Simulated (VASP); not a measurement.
# Mn3Ag (Fm-3m) in VASP: relaxation of cell and atoms with PBE

Aim: the relaxation of cell and atoms of Mn3Ag with PBE.

All numbers are computed with VASP 6.6.1; they aren't measurements. Logs are shortened: lines on timing, memory, paths and dates and some standing lists are left out, and cuts for length are marked.

**1. The cell of the first run**

Symmetry: Fm-3m, No. 225, cubic system. Conventional cell: a = 6.228 Å, b = 6.228 Å, c = 6.228 Å, α = 90.00°, β = 90.00°, γ = 90.00°. Mn (site symmetry -43m) has 10 Mn at 2.70 to 3.11 Å and 4 Ag at 2.70 Å within 3.6 Å. Within 3.6 Å of Mn (site symmetry m-3m) lie 8 Mn at 2.70 Å and 6 Ag at 3.11 Å. Within 3.6 Å of Ag (site symmetry m-3m) lie 14 Mn at 2.70 to 3.11 Å.

**2. Relaxation of cell and atoms, PBE, collinear spin, ferrimagnetic start**

INCAR

```
SYSTEM = Mn3Ag
  ALGO = Fast
  EDIFF = 1E-6
  EDIFFG = -0.01
  ENCUT = 600
  GGA = PE
  IBRION = 2
  ISIF = 3
  ISMEAR = 0
  ISPIN = 2
  KPAR = 4
  LASPH = .True.
  LCHARG = .False.
  LMAXMIX = 4
  LORBIT = 11
  LREAL = .False.
  LWAVE = .False.
  MAGMOM = 4 4 -4 0
  NELM = 150
  NSW = 80
  PREC = Accurate
  SIGMA = 0.1
```

KPOINTS

```
k-points
0
Gamma
  12 12 12
  0 0 0
```

POSCAR

```
Mn3Ag
1.0
    0.0000000000      3.1142110438      3.1142110438
    3.1142110438      0.0000000000      3.1142110438
    3.1142110438      3.1142110438      0.0000000000
Mn Ag
3 1
Direct
    0.2500000000      0.2500000000      0.2500000000
    0.7500000000      0.7500000000      0.7500000000
    0.5000000000      0.5000000000      0.5000000000
    0.0000000000      0.0000000000      0.0000000000
```

Potentials or basis: VASP PAW PBE potentials, release 64 (Mn_pv, Ag).

Launch:

```console
$ cat potpaw_PBE.64/Mn_pv/POTCAR potpaw_PBE.64/Ag/POTCAR > POTCAR
$ mpirun -np 4 vasp_std > vasp.out
```

OUTCAR:

```text
SYSTEM = Mn3Ag
   EDIFF = 1E-6
   EDIFFG = -0.01
   ENCUT = 600
   GGA = PE
   IBRION = 2
   ISIF = 3
   ISMEAR = 0
   ISPIN = 2
   LASPH = .True.
   LORBIT = 11
   LREAL = .False.
   NELM = 150
   NSW = 80
   PREC = Accurate

 ion  position               nearest neighbor table
   1  0.250  0.250  0.250-   4 2.70   4 2.70   4 2.70   3 2.70   4 2.70   3 2.70   3 2.70   3 2.70
                             2 3.11   2 3.11   2 3.11   2 3.11   2 3.11   2 3.11
   2  0.750  0.750  0.750-   3 2.70   3 2.70   3 2.70   3 2.70   4 2.70   4 2.70   4 2.70   4 2.70
                             1 3.11   1 3.11   1 3.11   1 3.11   1 3.11   1 3.11
   3  0.500  0.500  0.500-   1 2.70   1 2.70   1 2.70   1 2.70   2 2.70   2 2.70   2 2.70   2 2.70
                             4 3.11   4 3.11   4 3.11   4 3.11   4 3.11   4 3.11
   4  0.000  0.000  0.000-   2 2.70   2 2.70   2 2.70   1 2.70   2 2.70   1 2.70   1 2.70   1 2.70
                             3 3.11   3 3.11   3 3.11   3 3.11   3 3.11   3 3.11

  LATTYP: Found a face centered cubic cell.
 ALAT       =     6.2284220876

  Lattice vectors:

 A1 = (   0.0000000000,   3.1142110438,   3.1142110438)
 A2 = (   3.1142110438,   0.0000000000,   3.1142110438)
 A3 = (   3.1142110438,   3.1142110438,   0.0000000000)

Analysis of symmetry for initial positions (statically):
=====================================================================
 Subroutine PRICEL returns:
 Original cell was already a primitive cell.

 Routine SETGRP: Setting up the symmetry group for a
 face centered cubic supercell.

 Subroutine GETGRP returns: Found 48 space group operations
 (whereof 48 operations were pure point group operations)
 out of a pool of 48 trial point group operations.

The static configuration has the point symmetry O_h .

Analysis of symmetry for dynamics (positions and initial velocities):
=====================================================================
 Subroutine PRICEL returns:
 Original cell was already a primitive cell.

 Routine SETGRP: Setting up the symmetry group for a
 face centered cubic supercell.

 Subroutine GETGRP returns: Found 48 space group operations
 (whereof 48 operations were pure point group operations)
 out of a pool of 48 trial point group operations.

The dynamic configuration has the point symmetry O_h .

Analysis of structural, dynamic, and magnetic symmetry:
=====================================================================
 Subroutine PRICEL returns:
 Original cell was already a primitive cell.

 Routine SETGRP: Setting up the symmetry group for a
 face centered cubic supercell.

 Subroutine GETGRP returns: Found 48 space group operations
 (whereof 48 operations were pure point group operations)
 out of a pool of 48 trial point group operations.

The overall configuration has the point symmetry O_h .

 Subroutine INISYM returns: Found 48 space group operations
 (whereof 48 operations are pure point group operations),
 and found     1 'primitive' translations

----------------------------------------------------------------------------------------

                                     Primitive cell

  volume of cell :      60.4052

  direct lattice vectors                    reciprocal lattice vectors
     0.000000000  3.114211044  3.114211044    -0.160554308  0.160554308  0.160554308
     3.114211044  0.000000000  3.114211044     0.160554308 -0.160554308  0.160554308
     3.114211044  3.114211044  0.000000000     0.160554308  0.160554308 -0.160554308

  length of vectors
     4.404159494  4.404159494  4.404159494     0.278088219  0.278088219  0.278088219

  position of ions in fractional coordinates (direct lattice)
     0.250000000  0.250000000  0.250000000
     0.750000000  0.750000000  0.750000000
     0.500000000  0.500000000  0.500000000
     0.000000000  0.000000000  0.000000000

  ion indices of the primitive-cell ions
   primitive index   ion index
                 1           1
                 2           2
                 3           3
                 4           4

----------------------------------------------------------------------------------------

 KPOINTS: k-points

Automatic generation of k-mesh.
 Grid dimensions read from file:
 generate k-points for:   12   12   12

 Generating k-lattice:

  Cartesian coordinates                     Fractional coordinates (reciprocal lattice)
    -0.013379526  0.013379526  0.013379526     0.083333333  0.000000000  0.000000000
     0.013379526 -0.013379526  0.013379526     0.000000000  0.083333333  0.000000000
     0.013379526  0.013379526 -0.013379526     0.000000000  0.000000000  0.083333333

  Length of vectors
     0.023174018  0.023174018  0.023174018

  Shift w.r.t. Gamma in fractional coordinates (k-lattice)
     0.000000000  0.000000000  0.000000000

 Subroutine IBZKPT returns following result:
 ===========================================

 Found     72 irreducible k-points:

 Following reciprocal coordinates:
            Coordinates               Weight
  0.000000  0.000000  0.000000      1.000000
  0.083333  0.000000  0.000000      8.000000
  0.166667  0.000000  0.000000      8.000000
  0.250000  0.000000  0.000000      8.000000
  0.333333  0.000000  0.000000      8.000000
  0.416667  0.000000  0.000000      8.000000
[... 16 lines left out ...]
  0.500000  0.166667  0.000000     24.000000
 -0.416667  0.166667  0.000000     24.000000
 [... further k-points ...]
   k-points           NKPTS =     72   k-points in BZ     NKDIM =     72   number of bands    NBANDS=     32
   number of dos      NEDOS =    301   number of ions     NIONS =      4
   total plane-waves  NPLWV =  46656
   dimension x,y,z NGX =    36 NGY =   36 NGZ =   36
   dimension x,y,z NGXF=    72 NGYF=   72 NGZF=   72
   ions per type =               3   1
   NGX,Y,Z   is equivalent  to a cutoff of  13.59, 13.59, 13.59 a.u.
   NGXF,Y,Z  is equivalent  to a cutoff of  27.18, 27.18, 27.18 a.u.
 SYSTEM =  Mn3Ag
   PREC   = accura    normal or accurate (medium, high low for compatibility)
   ISTART =      0    job   : 0-new  1-cont  2-samecut
   ICHARG =      2    charge: 1-file 2-atom 10-const
   ISPIN  =      2    spin polarized calculation?
   LNONCOLLINEAR =      F non collinear calculations
   LSORBIT =      F    spin-orbit coupling
   LASPH  =      T    aspherical Exc in radial PAW
   ENCUT  =  600.0 eV  44.10 Ry    6.64 a.u.   8.80  8.80  8.80*2*pi/ulx,y,z
   NELM   =    150;   NELMIN=  2; NELMDL= -5     # of ELM steps
   EDIFF  = 0.1E-05   stopping-criterion for ELM
   LREAL  =      F    real-space projection
   EDIFFG = -.1E-01   stopping-criterion for IOM
   NSW    =     80    number of steps for IOM
   IBRION =      2    ionic relax: 0-MD 1-quasi-New 2-CG
   NFREE  =      1    steps in history (QN), initial steepest desc. (CG)
   ISIF   =      3    stress and relaxation
   ISYM   =      2    0-nonsym 1-usesym 2-fastsym
   POTIM  = 0.5000    time-step for ionic-motion
   TEBEG  =    0.0;   TEEND  =   0.0 temperature during run
   PSTRESS=    0.0 pullay stress
   NELECT =      50.0000    total number of electrons
   NUPDOWN=      -1.0000    fix difference up-down
   EMIN   =  10.00;   EMAX   =-10.00  energy-range for DOS
   EFERMI =   0.00;   METHOD = LEGACY
   ISMEAR =     0;   SIGMA  =   0.10  broadening in eV -4-tet -1-fermi 0-gaus
   EFERMI_NEDOS =   21; number of points for ismear=-14 and -15
   IALGO  =     68    algorithm
   IMIX   =      4    mixing-type and parameters
     AMIX     =   0.40;   BMIX     =  1.00
     AMIX_MAG =   1.60;   BMIX_MAG =  1.00
  volume/ion in A,a.u.               =      15.10       101.91
  Fermi-wavevector in a.u.,A,eV,Ry     =   1.537117  2.904729 32.146856  2.362727
  Thomas-Fermi vector in A             =   2.643670
   LORBIT       =     11    0 simple, 1 ext, 2 COOP (PROOUT), +10 PAW based schemes
   GGA     = PE    functional components
   LHFCALC =     F    Hartree Fock is set to
   AEXX    =    0.0000 exact exchange contribution
   IVDW    =     0    specifies the selected vdW correction
   LEPSILON=     F    determine dielectric tensor
   LRPA    =     F    only Hartree local field effects (RPA)
 conjugate gradient relaxation of ions
 spin polarized calculation
 RMM-DIIS sequential band-by-band and
 Gauss-broadening in eV      SIGMA  =   0.10
  energy-cutoff  :      600.00
  volume of cell :       60.41
 maximum number of plane-waves:      2044
   NGX = 17   NGY = 17   NGZ = 17

 number of electron      50.0000035 magnetization       4.0648728

 Free energy of the ion-electron system (eV)
  ---------------------------------------------------
  ext. energy  EPLUGINS =         0.00000000
  ---------------------------------------------------
  free energy    TOTEN  =       -28.34758676 eV

  energy without entropy =      -28.32881686  energy(sigma->0) =      -28.33820181

 E-fermi :   8.1601     XC(G=0): -12.2252

 val. band max:        8.1547943211   @ k =   0.4167   0.1667   0.0000
 cond. band min:       8.1655959127   @ k =   0.5000   0.2500   0.0000
 fundamental gap:      0.0108015916
 Fermi energy:         8.1601172050

 spin component 1

 k-point     1 :       0.0000    0.0000    0.0000
  band No.  band energies     occupation
      1     -41.9151      1.00000
      2     -41.9151      1.00000
      3     -41.9151      1.00000
      4     -41.8876      1.00000
      5     -41.8876      1.00000
      6     -41.8876      1.00000
[... 24 lines left out ...]
     31      14.6757      0.00000
     32      14.6846      0.00000

 k-point     2 :       0.0833    0.0000    0.0000
  band No.  band energies     occupation
      1     -41.9147      1.00000
      2     -41.9146      1.00000
      3     -41.9146      1.00000
      4     -41.8881      1.00000
      5     -41.8881      1.00000
      6     -41.8880      1.00000
[... 24 lines left out ...]
     31      13.2423      0.00000
     32      14.2015      0.00000
[... 733 lines left out ...]
     31       9.2100      0.00000
     32      11.1102      0.00000

 k-point    24 :      -0.4167    0.1667    0.0000
  band No.  band energies     occupation
      1     -41.9146      1.00000
      2     -41.9071      1.00000
      3     -41.9066      1.00000
      4     -41.8968      1.00000
      5     -41.8962      1.00000
      6     -41.8886      1.00000
[... 24 lines left out ...]
     31       9.2450      0.00000
     32      10.9304      0.00000

 [... further k-points ...]

 spin component 2

 k-point     1 :       0.0000    0.0000    0.0000
  band No.  band energies     occupation
      1     -41.8546      1.00000
      2     -41.8546      1.00000
      3     -41.8546      1.00000
      4     -38.1315      1.00000
      5     -38.1315      1.00000
      6     -38.1315      1.00000
[... 24 lines left out ...]
     31      15.0091      0.00000
     32      15.1630      0.00000

 k-point     2 :       0.0833    0.0000    0.0000
  band No.  band energies     occupation
      1     -41.8546      1.00000
      2     -41.8546      1.00000
      3     -41.8546      1.00000
      4     -38.1309      1.00000
      5     -38.1309      1.00000
      6     -38.1308      1.00000
[... 24 lines left out ...]
     31      13.7985      0.00000
     32      14.8311      0.00000
[... 733 lines left out ...]
     31       9.7037      0.00000
     32      11.8706      0.00000

 k-point    24 :      -0.4167    0.1667    0.0000
  band No.  band energies     occupation
      1     -41.8552      1.00000
      2     -41.8550      1.00000
      3     -41.8548      1.00000
      4     -38.1292      1.00000
      5     -38.1210      1.00000
      6     -38.1190      1.00000
[... 24 lines left out ...]
     31       9.6823      0.00000
     32      11.7447      0.00000

 [... further k-points ...]

------------------------ aborting loop because EDIFF is reached ----------------------------------------

  FORCE on cell =-STRESS in cart. coord.  units (eV):
  Direction    XX          YY          ZZ          XY          YZ          ZX
  --------------------------------------------------------------------------------------
  -------------------------------------------------------------------------------------
  Total        0.0278965      0.0278965      0.0278965      0.0000000      0.0000000     -0.0000000
  in kB        0.7399232      0.7399232      0.7399232      0.0000000      0.0000000     -0.0000000
  external PRESSURE =       0.7399232 kB  Pullay stress =       0.0000000 kB

 VOLUME and BASIS-vectors are now :
 -----------------------------------------------------------------------------
  energy-cutoff  :      600.00
  volume of cell :       60.41
      direct lattice vectors                 reciprocal lattice vectors
     0.000000000  3.114211044  3.114211044    -0.160554308  0.160554308  0.160554308
     3.114211044  0.000000000  3.114211044     0.160554308 -0.160554308  0.160554308
     3.114211044  3.114211044  0.000000000     0.160554308  0.160554308 -0.160554308

 POSITION                                       TOTAL-FORCE (eV/Angst)
 -----------------------------------------------------------------------------------
      1.55711      1.55711      1.55711         0.000000      0.000000      0.000000
      4.67132      4.67132      4.67132        -0.000000     -0.000000     -0.000000
      3.11421      3.11421      3.11421         0.000000     -0.000000      0.000000
      0.00000      0.00000      0.00000         0.000000     -0.000000      0.000000
 -----------------------------------------------------------------------------------
    total drift:                                0.000000      0.000000      0.000000

  FREE ENERGIE OF THE ION-ELECTRON SYSTEM (eV)
  ---------------------------------------------------
  free  energy   TOTEN  =       -28.3475867635 eV

  energy  without entropy=      -28.3288168603  energy(sigma->0) =      -28.33820181

 reached required accuracy - stopping structural energy minimisation

 total charge

# of ion       s       p       d       tot
------------------------------------------
    1        0.326   6.241   4.926  11.493
    2        0.326   6.241   4.926  11.493
    3        0.340   6.252   4.924  11.516
    4        0.531   0.468   9.048  10.047
--------------------------------------------------
tot          1.523  19.201  23.825  44.550

 magnetization (x)

# of ion       s       p       d       tot
------------------------------------------
    1        0.044   0.031   3.520   3.595
    2        0.044   0.031   3.520   3.595
    3       -0.073  -0.050  -3.227  -3.350
    4       -0.034   0.002   0.085   0.054
--------------------------------------------------
tot         -0.018   0.014   3.897   3.893
```

It took 4.8 min on 4 MPI ranks of Oxide Virtual Turin-like, shared host; peak memory 0.4 GiB.

Results:

```
Free energy                                           : -28.3476 eV
Pressure after relaxing                               : 0.1 GPa
Net moment                                            : 4.06 μB per cell
Site moments                                          : Mn +3.60, -3.35 (each value once); Ag +0.05 μB
Valence electrons inside the program's atomic spheres : Mn 11.49, 11.52 (each value once); Ag 10.05
```

Final structure:
```
CELL_PARAMETERS angstrom
0.00000 3.11421 3.11421
3.11421 0.00000 3.11421
3.11421 3.11421 0.00000
ATOMIC_POSITIONS crystal
Mn 0.25000 0.25000 0.25000
Mn 0.75000 0.75000 0.75000
Mn 0.50000 0.50000 0.50000
Ag 0.00000 0.00000 0.00000
```

Caveat: the relaxation stopped at its first step, so nothing moved.
